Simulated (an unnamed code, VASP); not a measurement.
## AlCrBN2: VASP beside the unnamed code

```xyz
5
Lattice="2.8616 0.0000 0.0000 0.0000 2.8616 0.0000 0.0000 0.0000 5.4068" Properties=species:S:1:pos:R:3 pbc="T T T"
Al    0.0000    0.0000    2.7034
Cr    0.0000    0.0000    0.0000
B     1.4308    1.4308    2.7034
N     1.4308    1.4308    1.1615
N     1.4308    1.4308    4.2454
```

Alike in both runs: functional PBE; k mesh 6 × 6 × 4; occupations gaussian, width 0.1 eV; collinear spin.

The unnamed code relaxed the structure, and its values are those at the end. VASP's run is a single point on that final structure, the one shown.

|  | VASP | unnamed code |
| --- | --- | --- |
| version | VASP 6.6.1 | unnamed code |
| potentials or method | VASP PAW PBE potentials, release 64 (Al, Cr_pv, B, N) | scalar-relativistic, plane waves, PAW |
| plane-wave cutoff (eV) | 520 | 420 |
| valence electrons in the cell | 28 | 30 |

The unnamed code gave:

| Item | Value |
| --- | --- |
| gap on the k mesh at the Fermi level (eV) | none |
| pressure (GPa) | 0.0 |
| net moment per atom (μB) | 0.11 |
| size of the moment on the site where the two differ most (μB) | 0.63 |

Q: What did VASP give for the same quantities?

A: gap on the k mesh at the Fermi level (eV): none; pressure (GPa): 0.1; net moment per atom (μB): 0.11; size of the moment on the site where the two differ most (μB): 0.68.

Site moments also hang on the region over which each program counts them. A gap of «none» marks a metal or a gap that the smearing closes. VASP's potentials hold 28 valence electrons a cell and the unnamed code's 30, so a difference there can come from the potentials and not from the codes.

The k mesh is coarse, so the values compare programs but aren't converged.

Time and hardware:

- unnamed code: 21 s of wall time on 1 thread of an AMD EPYC 9R45 (Zen 5), started by `dft run input.yaml --threads 1 --pin off --max-ram 2560MiB --backend cpu --events-out ev --progress --plain --runs-dir out`.

Each run was timed once on a host shared with other jobs, which can slow it. The unnamed code's time covers its whole relaxation, of 10 steps. The unnamed code was a development build. These times show the scale of the cost.
